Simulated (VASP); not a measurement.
Wanted: the native input for a VASP 6.6.1 run.

```
Task                   : single point
Functional             : PBEsol
Dispersion             : D3(BJ)
Potentials or basis    : VASP PAW PBE potentials, release 64 (Se)
Cutoff                 : 500 eV
k mesh                 : 21 × 21 × 21
Occupations            : gaussian, width 0.1 eV
Spin                   : no spin polarisation
Dipole correction      : no
Further INCAR settings : ALGO = Normal; EDIFF = 1e-06; NBANDS = 9
```

The structure of Se lies in POSCAR:

```
Se
1.0
    2.0147278860      1.1632036873      0.8230895575
   -2.0147278860      1.1632036873      0.8230895575
    0.0000000000     -2.3264073747      0.8230895575
Se
1
Direct
    0.0000000000      0.0000000000      0.0000000000
```

This isn't the form of Se at room conditions, which is trigonal, of chains.

These files were run (other wordings do the same):

INCAR

```
  PREC = Accurate
  ENCUT = 500
  EDIFF = 1E-6
  ISMEAR = 0
  SIGMA = 0.1
  LREAL = False
  LASPH = True
  NELM = 120
  ALGO = Normal
  ISIF = 2
  LWAVE = False
  LCHARG = False
  GGA = PS
  IVDW = 12
  NBANDS = 9
  GGA_COMPAT = False
```

KPOINTS

```
Automatic mesh
0
Gamma
  21 21 21
```

Potentials or basis: VASP PAW PBE potentials, release 64 (Se).

The run is started by

```console
$ cat potpaw_PBE.64/Se/POTCAR > POTCAR
$ mpirun -np 1 vasp_std > vasp.out
```

Results of the run:

The pressure is 127.3 GPa, the band gap on the k mesh is zero (bands 3 and 4 overlap by 14.66 eV) and the dispersion energy per atom is -0.661 eV.

Caveat: the cell stands under pressure; the PAW data sets were made with another functional, which shifts forces and pressure a little.

It took 110 s on 1 thread of Intel Xeon 8481C, on a shared host, peak memory 0.21 GiB.
